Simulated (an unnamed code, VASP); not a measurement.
Two plane-wave programs on TlBr

```
Tl Br
1.0
     3.95547    0.00000    0.00000
     0.00000    3.95547    0.00000
     0.00000    0.00000    3.95547
Tl Br
1 1
Cartesian
  0.0000 0.0000 0.0000
  1.9777 1.9777 1.9777
```

Alike in both runs: task single point; functional PBE; k mesh 8 × 8 × 8; occupations gaussian, width 0.02 eV; no spin polarisation.

```csv
,VASP,unnamed code
version,VASP 6.6.1,unnamed code
potentials or method,"VASP PAW PBE potentials, release 64 (Tl_d, Br)","scalar-relativistic, plane waves, PAW"
plane-wave cutoff (eV),500,420
valence electrons in the cell,20,20
```

VASP gave:

* gap on the k mesh at the Fermi level (eV): 1.81
* least direct gap on the mesh (eV): 1.81
* pressure (GPa): 1.7

Q: Which values does the unnamed code return?

A: gap on the k mesh at the Fermi level (eV): 1.80; least direct gap on the mesh (eV): 1.80; pressure (GPa): 1.7.

The functional is the same, so the differences come from potentials, cutoffs and numerics.

Neither program's run includes spin-orbit coupling.
